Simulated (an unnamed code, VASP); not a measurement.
## Two plane-wave programs on HgTe

```xyz
6
Lattice="4.5040 0.0000 0.0000 -2.2520 3.9006 0.0000 0.0000 0.0000 10.4026" Properties=species:S:1:pos:R:3 pbc="T T T"
Hg    1.4952    2.5897    0.0000
Hg    1.5137    0.0000    6.9351
Hg   -0.7568    1.3109    3.4675
Te    1.2383    2.1447    5.2013
Te    2.0275    0.0000    1.7338
Te   -1.0137    1.7558    8.6688
```

Alike in both runs: functional BLYP; dispersion D3(BJ); k mesh 6 × 6 × 2; no spin polarisation.

The unnamed code relaxed the structure, and its values are those at the end. VASP's run is a single point on that final structure, the one shown.

|  | VASP | unnamed code |
| --- | --- | --- |
| version | VASP 6.6.1 | unnamed code |
| potentials or method | VASP PAW PBE potentials, release 64 (Hg, Te) | plane waves, PAW |
| plane-wave cutoff (eV) | 500 | 420 |
| occupations | gaussian, width 0.01 eV | fixed |
| valence electrons in the cell | 54 | 108 |

```csv
,VASP,unnamed code,unnamed code less VASP
pressure (GPa),0.3,0.0,-0.35
rms of the force components (eV/Å),0.023,0.002,-0.0214
```

VASP's potentials were made for PBE, not for BLYP. VASP's potentials hold 54 valence electrons a cell and the unnamed code's 108, so a difference there can come from the potentials and not from the codes.

Neither program's run includes spin-orbit coupling.
